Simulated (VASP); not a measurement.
# NaF in VASP: further runs

NaF is run at these levels: r2SCAN, HSE06; tasks: single point.

Everything below comes from runs of VASP 6.6.1. Logs are shortened: lines on timing, memory, paths and dates and some standing lists are left out, and cuts for length are marked.

## 1. The cell of the first run

The structure is trigonal, space group R-3m (No. 166). Conventional cell: a = 3.249 Å, b = 3.249 Å, c = 8.221 Å, α = 90.00°, β = 90.00°, γ = 120.00°. Na (site symmetry -3m) has 6 F at 2.32 Å within 3.1 Å. Within 3.1 Å of F (site symmetry -3m) lie 6 Na at 2.32 Å.

## 2. Single point, r2SCAN (strain along [111] +3.3%)

Input file POSCAR:

```
NaF
1.0
    0.0506908425      2.3478589306      2.3478589306
    2.3478589306      0.0506908425      2.3478589306
    2.3478589306      2.3478589306      0.0506908425
Na F
1 1
Direct
    0.0000000000      0.0000000000      0.0000000000
    0.5000000000      0.5000000000      0.5000000000
```

Input file INCAR.step1:

```
SYSTEM = NaF
ALGO     = Normal         ! electronic algorithm
EDIFF    = 1E-5           ! SCF threshold, eV
ENCUT    = 1250           ! plane-wave cutoff, eV
GGA      = PE             ! functional
GGA_COMPAT= .False.      
ISMEAR   = 0              ! smearing method
LASPH    = .True.         ! aspherical terms in the spheres
LCHARG   = .False.        ! write CHGCAR
LREAL    = .False.        ! projectors in reciprocal space
LWAVE    = .True.         ! write WAVECAR
NBANDS   = 15             ! bands
NELM     = 120            ! most SCF steps
PREC     = Accurate       ! precision mode
SIGMA    = 0.01           ! smearing width, eV
```

Input file INCAR.step2:

```
SYSTEM = NaF
ALGO     = Normal         ! electronic algorithm
EDIFF    = 1E-6           ! SCF threshold, eV
ENCUT    = 1250           ! plane-wave cutoff, eV
GGA_COMPAT= .False.      
ISIF     = 2              ! what is computed and relaxed
ISMEAR   = 0              ! smearing method
ISTART   = 1            
LASPH    = .True.         ! aspherical terms in the spheres
LCHARG   = .False.        ! write CHGCAR
LMIXTAU  = .True.       
LREAL    = .False.        ! projectors in reciprocal space
LWAVE    = .False.        ! write WAVECAR
METAGGA  = R2SCAN         ! meta-GGA
NBANDS   = 15             ! bands
NELM     = 120            ! most SCF steps
PREC     = Accurate       ! precision mode
SIGMA    = 0.01           ! smearing width, eV
```

Input file KPOINTS:

```
k-points
0
Gamma
  10 10 10
  0 0 0
```

Potentials or basis: VASP PAW PBE potentials, release 64 (Na_sv, F).

Started as:

```sh
> cat potpaw_PBE.64/Na_sv/POTCAR potpaw_PBE.64/F/POTCAR > POTCAR
> cp INCAR.step1 INCAR
> mpirun -np 1 vasp_std > vasp.out
> cp INCAR.step2 INCAR
> mpirun -np 1 vasp_std > vasp.out
```

OUTCAR:

```text
SYSTEM = NaF
   EDIFF = 1E-6
   ENCUT = 1250
   ISIF = 2
   ISMEAR = 0
   ISTART = 1
   LASPH = .True.
   LREAL = .False.
   METAGGA = R2SCAN
   NELM = 120
   PREC = Accurate

 ion  position               nearest neighbor table
   1  0.000  0.000  0.000-
   2  0.500  0.500  0.500-

  LATTYP: Found a trigonal (rhomboedric) cell.
 ALAT       =     3.3207608582
 COS(alpha) =     0.5214687037

  Lattice vectors:

 A1 = (   0.0506908425,   2.3478589306,   2.3478589306)
 A2 = (   2.3478589306,   0.0506908425,   2.3478589306)
 A3 = (   2.3478589306,   2.3478589306,   0.0506908425)

Analysis of symmetry for initial positions (statically):
=====================================================================
 Subroutine PRICEL returns:
 Original cell was already a primitive cell.

 Routine SETGRP: Setting up the symmetry group for a
 trigonal (rhombohedral) supercell.

 Subroutine GETGRP returns: Found 12 space group operations
 (whereof 12 operations were pure point group operations)
 out of a pool of 12 trial point group operations.

The static configuration has the point symmetry D_3d.

Analysis of symmetry for dynamics (positions and initial velocities):
=====================================================================
 Subroutine PRICEL returns:
 Original cell was already a primitive cell.

 Routine SETGRP: Setting up the symmetry group for a
 trigonal (rhombohedral) supercell.

 Subroutine GETGRP returns: Found 12 space group operations
 (whereof 12 operations were pure point group operations)
 out of a pool of 12 trial point group operations.

The dynamic configuration has the point symmetry D_3d.

 Subroutine INISYM returns: Found 12 space group operations
 (whereof 12 operations are pure point group operations),
 and found     1 'primitive' translations

----------------------------------------------------------------------------------------

                                     Primitive cell

  volume of cell :      25.0467

  direct lattice vectors                    reciprocal lattice vectors
     0.050690842  2.347858931  2.347858931    -0.219983865  0.215334736  0.215334736
     2.347858931  0.050690842  2.347858931     0.215334736 -0.219983865  0.215334736
     2.347858931  2.347858931  0.050690842     0.215334736  0.215334736 -0.219983865

  length of vectors
     3.320760858  3.320760858  3.320760858     0.375674059  0.375674059  0.375674059

  position of ions in fractional coordinates (direct lattice)
     0.000000000  0.000000000  0.000000000
     0.500000000  0.500000000  0.500000000

  ion indices of the primitive-cell ions
   primitive index   ion index
                 1           1
                 2           2

----------------------------------------------------------------------------------------

 KPOINTS: k-points

Automatic generation of k-mesh.
 Grid dimensions read from file:
 generate k-points for:   10   10   10

 Generating k-lattice:

  Cartesian coordinates                     Fractional coordinates (reciprocal lattice)
    -0.021998387  0.021533474  0.021533474     0.100000000 -0.000000000 -0.000000000
     0.021533474 -0.021998387  0.021533474    -0.000000000  0.100000000 -0.000000000
     0.021533474  0.021533474 -0.021998387    -0.000000000 -0.000000000  0.100000000

  Length of vectors
     0.037567406  0.037567406  0.037567406

  Shift w.r.t. Gamma in fractional coordinates (k-lattice)
     0.000000000  0.000000000  0.000000000

 Subroutine IBZKPT returns following result:
 ===========================================

 Found    116 irreducible k-points:

 Following reciprocal coordinates:
            Coordinates               Weight
  0.000000  0.000000  0.000000      1.000000
  0.100000 -0.000000 -0.000000      6.000000
  0.200000 -0.000000 -0.000000      6.000000
  0.300000  0.000000 -0.000000      6.000000
  0.400000  0.000000  0.000000      6.000000
  0.500000  0.000000 -0.000000      3.000000
[... 16 lines left out ...]
  0.300000  0.300000  0.000000      6.000000
  0.400000  0.300000  0.000000     12.000000
 [... further k-points ...]
   k-points           NKPTS =    116   k-points in BZ     NKDIM =    116   number of bands    NBANDS=     15
   number of dos      NEDOS =    301   number of ions     NIONS =      2
   total plane-waves  NPLWV =  64000
   dimension x,y,z NGX =    40 NGY =   40 NGZ =   40
   dimension x,y,z NGXF=    80 NGYF=   80 NGZF=   80
   ions per type =               1   1
   NGX,Y,Z   is equivalent  to a cutoff of  20.03, 20.03, 20.03 a.u.
   NGXF,Y,Z  is equivalent  to a cutoff of  40.05, 40.05, 40.05 a.u.
 SYSTEM =  NaF
   PREC   = accura    normal or accurate (medium, high low for compatibility)
   ISTART =      1    job   : 0-new  1-cont  2-samecut
   ICHARG =      0    charge: 1-file 2-atom 10-const
   ISPIN  =      1    spin polarized calculation?
   LNONCOLLINEAR =      F non collinear calculations
   LSORBIT =      F    spin-orbit coupling
   LASPH  =      T    aspherical Exc in radial PAW
   ENCUT  = 1250.0 eV  91.87 Ry    9.59 a.u.   9.57  9.57  9.57*2*pi/ulx,y,z
   NELM   =    120;   NELMIN=  2; NELMDL=  0     # of ELM steps
   EDIFF  = 0.1E-05   stopping-criterion for ELM
   LREAL  =      F    real-space projection
[... 7 lines left out ...]
   TEBEG  =    0.0;   TEEND  =   0.0 temperature during run
   PSTRESS=    0.0 pullay stress
   NELECT =      16.0000    total number of electrons
   NUPDOWN=      -1.0000    fix difference up-down
   EMIN   =  10.00;   EMAX   =-10.00  energy-range for DOS
   EFERMI =   0.00;   METHOD = LEGACY
   ISMEAR =     0;   SIGMA  =   0.01  broadening in eV -4-tet -1-fermi 0-gaus
   EFERMI_NEDOS =   21; number of points for ismear=-14 and -15
   IALGO  =     38    algorithm
   IMIX   =      4    mixing-type and parameters
     AMIX     =   0.40;   BMIX     =  1.00
     AMIX_MAG =   1.60;   BMIX_MAG =  1.00
  volume/ion in A,a.u.               =      12.52        84.51
  Fermi-wavevector in a.u.,A,eV,Ry     =   1.409931  2.664384 27.047104  1.987906
  Thomas-Fermi vector in A             =   2.531937
   LORBIT       =      0    0 simple, 1 ext, 2 COOP (PROOUT), +10 PAW based schemes
   METAGGA = R2SCAN    functional components
   LHFCALC =     F    Hartree Fock is set to
   AEXX    =    0.0000 exact exchange contribution
   IVDW    =     0    specifies the selected vdW correction
   LEPSILON=     F    determine dielectric tensor
   LRPA    =     F    only Hartree local field effects (RPA)
 non-spin polarized calculation
 Gauss-broadening in eV      SIGMA  =   0.01
  energy-cutoff  :     1250.00
  volume of cell :       25.05
 maximum number of plane-waves:      2544
 NGX is ok and might be reduce to    40

 number of electron      16.0000001 magnetization

 Free energy of the ion-electron system (eV)
  ---------------------------------------------------
  ext. energy  EPLUGINS =         0.00000000
  ---------------------------------------------------
  free energy    TOTEN  =       -12.56233303 eV

  energy without entropy =      -12.56233303  energy(sigma->0) =      -12.56233303

 E-fermi :  -2.0786     XC(G=0):  -9.5138

 val. band max:       -2.3305596911   @ k =   0.0000   0.0000   0.0000
 cond. band min:       4.7248320606   @ k =   0.0000   0.0000   0.0000
 fundamental gap:      7.0553917516
 Fermi energy:        -2.0786169616

 k-point     1 :       0.0000    0.0000    0.0000
  band No.  band energies     occupation
      1     -51.4815      2.00000
      2     -22.6399      2.00000
      3     -21.8615      2.00000
      4     -21.8615      2.00000
      5     -21.8567      2.00000
      6      -2.4213      2.00000
      7      -2.3306      2.00000
      8      -2.3306      2.00000
      9       4.7248      0.00000
     10      17.1398      0.00000
     11      17.9441      0.00000
     12      17.9441      0.00000
     13      20.0383      0.00000
     14      23.1080      0.00000
     15      23.1080      0.00000

 k-point     2 :       0.1000   -0.0000   -0.0000
  band No.  band energies     occupation
      1     -51.4804      2.00000
      2     -22.6939      2.00000
      3     -21.8629      2.00000
      4     -21.8582      2.00000
      5     -21.7951      2.00000
      6      -2.5337      2.00000
      7      -2.4304      2.00000
      8      -2.3564      2.00000
      9       5.0826      0.00000
     10      16.3389      0.00000
     11      17.4266      0.00000
     12      18.1012      0.00000
     13      21.6600      0.00000
     14      22.5930      0.00000
     15      22.7069      0.00000

 k-point     3 :       0.2000   -0.0000   -0.0000
  band No.  band energies     occupation
      1     -51.4774      2.00000
      2     -22.8070      2.00000
      3     -21.8664      2.00000
      4     -21.8605      2.00000
      5     -21.6508      2.00000
      6      -2.9667      2.00000
      7      -2.4993      2.00000
      8      -2.4235      2.00000
      9       6.0139      0.00000
     10      14.5271      0.00000
     11      17.8345      0.00000
     12      18.4895      0.00000
     13      21.7824      0.00000
     14      22.0986      0.00000
     15      23.0753      0.00000
[... 343 lines left out ...]
 k-point    23 :       0.3000    0.3000    0.0000
  band No.  band energies     occupation
      1     -51.4716      2.00000
      2     -22.7294      2.00000
      3     -21.8924      2.00000
      4     -21.8917      2.00000
      5     -21.6748      2.00000
      6      -3.3920      2.00000
      7      -2.6732      2.00000
      8      -2.5924      2.00000
      9       8.0310      0.00000
     10      12.8227      0.00000
     11      16.6965      0.00000
     12      18.0524      0.00000
     13      18.5829      0.00000
     14      24.7537      0.00000
     15      25.4333      0.00000

 k-point    24 :       0.4000    0.3000    0.0000
  band No.  band energies     occupation
      1     -51.4693      2.00000
      2     -22.6919      2.00000
      3     -21.9071      2.00000
      4     -21.8949      2.00000
      5     -21.6964      2.00000
      6      -3.5041      2.00000
      7      -2.7276      2.00000
      8      -2.7013      2.00000
      9       9.0586      0.00000
     10      12.2936      0.00000
     11      15.5251      0.00000
     12      18.1960      0.00000
     13      18.6496      0.00000
     14      24.5239      0.00000
     15      25.7394      0.00000

 [... further k-points ...]
[... 5 lines left out ...]
  --------------------------------------------------------------------------------------
  -------------------------------------------------------------------------------------
  Total       -0.2587064     -0.2587064     -0.2587064     -0.1029542     -0.1029542     -0.1029542
  in kB      -16.5488237    -16.5488237    -16.5488237     -6.5857306     -6.5857306     -6.5857306
  external PRESSURE =     -16.5488237 kB  Pullay stress =       0.0000000 kB

 VOLUME and BASIS-vectors are now :
 -----------------------------------------------------------------------------
  energy-cutoff  :     1250.00
  volume of cell :       25.05
      direct lattice vectors                 reciprocal lattice vectors
     0.050690842  2.347858931  2.347858931    -0.219983865  0.215334736  0.215334736
     2.347858931  0.050690842  2.347858931     0.215334736 -0.219983865  0.215334736
     2.347858931  2.347858931  0.050690842     0.215334736  0.215334736 -0.219983865

 POSITION                                       TOTAL-FORCE (eV/Angst)
 -----------------------------------------------------------------------------------
      0.00000      0.00000      0.00000         0.000000     -0.000000      0.000000
      2.37320      2.37320      2.37320        -0.000000      0.000000     -0.000000
 -----------------------------------------------------------------------------------
    total drift:                                0.000000     -0.000000      0.000000

  FREE ENERGIE OF THE ION-ELECTRON SYSTEM (eV)
  ---------------------------------------------------
  free  energy   TOTEN  =       -12.5623330330 eV

  energy  without entropy=      -12.5623330330  energy(sigma->0) =      -12.56233303
```

It took 6.6 min on 1 thread of Intel Xeon Platinum 8259CL at 2.50GHz (Skylake/Cascade Lake), shared host; peak memory 0.34 GiB.

Results:

```
Free energy            : -12.5623 eV
Pressure               : -1.7 GPa
Band gap on the k mesh : 7.06 eV
```

Levels at points of the mesh, in eV from the valence-band top:
```tsv
k point	band 4	band 5	band 6	band 7	band 8	band 9	band 10	band 11	band 12	band 13
(0.00, 0.00, 0.00)	-19.53	-19.53	-0.09	0.00	0.00	7.06	19.47	20.27	20.27	22.37
(0.50, 0.00, 0.00)	-19.54	-19.03	-1.56	-0.33	-0.26	11.53	13.44	20.94	21.36	23.77
(0.50, 0.50, 0.00)	-19.58	-19.58	-1.29	-0.48	-0.39	13.95	14.02	14.75	20.68	21.21
(0.50, 0.50, 0.50)	-19.54	-19.00	-1.59	-0.22	-0.22	11.53	13.06	21.64	21.64	24.26
```

Caveat: the cell differs from its parent crystal (strain along [111] +3.3%); the PAW data sets were made with another functional, which shifts forces and pressure a little.

## 3. Single point, HSE06 (biaxial xy strain -3.5%)

Input file POSCAR:

```
NaF
1.0
    0.0000000000      2.2179157890      2.2971680881
    2.2179157890      0.0000000000      2.2971680881
    2.2179157890      2.2179157890      0.0000000000
Na F
1 1
Direct
    0.0000000000      0.0000000000      0.0000000000
    0.5000000000      0.5000000000      0.5000000000
```

Input file INCAR.step1:

```
PREC = Accurate ; ENCUT = 520
EDIFF = 1E-5 ; ISMEAR = 0
SIGMA = 0.01 ; LREAL = False
LASPH = True ; NELM = 80
ALGO = Normal ; ISIF = 2
LWAVE = True ; NBANDS = 14
GGA = PE
```

Input file INCAR.step2:

```
PREC = Accurate ; ENCUT = 520
EDIFF = 1E-6 ; ISMEAR = 0
SIGMA = 0.01 ; LREAL = False
LASPH = True ; NELM = 80
ALGO = Normal ; ISIF = 2
LWAVE = False ; LCHARG = True
GGA = PE ; LHFCALC = True
HFSCREEN = 0.2079 ; PRECFOCK = Normal
LELF = True ; LVHAR = True
NBANDS = 14 ; ISTART = 1
```

Input file KPOINTS:

```
Automatic mesh
0
Gamma
  6 6 6
```

Potentials or basis: VASP PAW PBE potentials, release 64 (Na_pv, F).

Started as:

```sh
> cat potpaw_PBE.64/Na_pv/POTCAR potpaw_PBE.64/F/POTCAR > POTCAR
> cp INCAR.step1 INCAR
> mpirun -np 1 vasp_std > vasp.out
> cp INCAR.step2 INCAR
> mpirun -np 1 vasp_std > vasp.out
```

Wall time 28 min (1 thread of Oxide Virtual Turin-like, shared host); peak memory 0.21 GiB.

It converged, with:

```yaml
Free_energy: -10.2587 eV
Pressure: 6.6 GPa
Band_gap_on_the_k_mesh: 9.05 eV
```

Stress tensor (GPa, compression positive):
```
8.11 0.00 0.00
0.00 8.11 0.00
0.00 0.00 3.56
```

Levels at points of the mesh, in eV from the valence-band top:
| k point | band 4 | band 5 | band 6 | band 7 | band 8 | band 9 | band 10 | band 11 |
| --- | --- | --- | --- | --- | --- | --- | --- | --- |
| (0.00, 0.00, 0.00) | -20.06 | 0.00 | 0.00 | 0.00 | 9.05 | 21.96 | 22.21 | 22.21 |
| (0.50, 0.00, 0.00) | -19.32 | -1.85 | -0.34 | -0.31 | 13.66 | 15.74 | 23.35 | 24.04 |
| (0.50, 0.50, 0.00) | -20.13 | -1.53 | -0.44 | -0.44 | 16.07 | 16.12 | 16.97 | 24.03 |
| (0.50, 0.00, 0.50) | -20.14 | -1.46 | -0.53 | -0.47 | 15.75 | 16.57 | 17.06 | 23.40 |

Caveat: the cell differs from its parent crystal (biaxial xy strain -3.5%); the cell stands under pressure; the PAW data sets were made with another functional, which shifts forces and pressure a little.
